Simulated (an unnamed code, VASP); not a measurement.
**Two plane-wave programs on CaB2**

Contents of INCAR:

```
PREC = Accurate ; ENCUT = 520
EDIFF = 1E-6 ; ISMEAR = 0
SIGMA = 0.15 ; LREAL = False
LASPH = True ; NELM = 80
ALGO = Normal ; ISIF = 2
LWAVE = False ; LCHARG = False
GGA = PE ; NBANDS = 15
```

File KPOINTS:

```
regular mesh
0
Gamma
  12 12 8
```

POSCAR

```
CaB2
1.0
    3.2191851560      0.0000000000      0.0000000000
   -1.6095925780      2.7878961246      0.0000000000
    0.0000000000      0.0000000000      4.0715212130
Ca B
1 2
Direct
   -0.0027738857      0.0144308546     -0.0139177796
    0.3169179721      0.6502827030      0.5102078412
    0.6858559136      0.3352864424      0.5037099384
```

Input for the unnamed code:

```yaml
crystal:
  lattice:
    - [3.219185156, 0.0, 0.0]
    - [-1.609592578, 2.7878961246, 0.0]
    - [0.0, 0.0, 4.071521213]
  atoms:
    - { symbol: Ca, position: [-0.0027738857, 0.0144308546, -0.0139177796] }
    - { symbol: B, position: [0.3169179721, 0.650282703, 0.5102078412] }
    - { symbol: B, position: [0.6858559136, 0.3352864424, 0.5037099384] }
basis:
  ecutwfc: 420
kpoints:
  mp_grid: { grid: [12, 12, 8] }
hamiltonian:
  xc: pbe
scf:
  occupations: { method: gaussian, width: 0.15 }
output:
  forces: true
  stress: true
  eigenvalues: true
```

Change from the starting cell: all atoms moved at random, sigma 0.1 Å a component.

Alike in both runs: task single point; functional PBE; k mesh 12 × 12 × 8; occupations gaussian, width 0.15 eV; no spin polarisation.

|  | VASP | unnamed code |
| --- | --- | --- |
| version | VASP 6.6.1 | unnamed code |
| potentials or method | VASP PAW PBE potentials, release 64 (Ca_sv, B) | scalar-relativistic, plane waves, PAW |
| plane-wave cutoff (eV) | 520 | 420 |
| valence electrons in the cell | 16 | 16 |

```csv
,VASP,unnamed code,unnamed code less VASP
gap on the k mesh at the Fermi level (eV),none,none,-
pressure (GPa),1.3,1.0,-0.31
"traceless stress, the component that is largest in VASP (GPa)",-0.51,-0.51,+0.004
rms of the force components (eV/Å),0.368,0.364,-0.0040
```

Atom by atom the forces differ by 0.004 eV/Å (rms over components). A gap of «none» marks a metal or a gap that the smearing closes.

Cost of the runs:

|  | unnamed code | VASP |
| --- | --- | --- |
| wall time | 41 s | not given |
| run on | 1 thread | 1 core |
| processor | Intel Xeon at 2.5 GHz (Skylake/Cascade Lake) | virtual AMD Turin |
| launch command | `dft run input.yaml --threads 1 --pin off --max-ram 2560MiB --backend cpu --events-out ev --progress --plain --runs-dir out` | `mpirun -np 1 vasp_std > vasp.out` |

Each time is that of a single run on a shared host, so it is rough. A time includes anything else that the run computed. The unnamed code was a development build. These times show the scale of the cost.
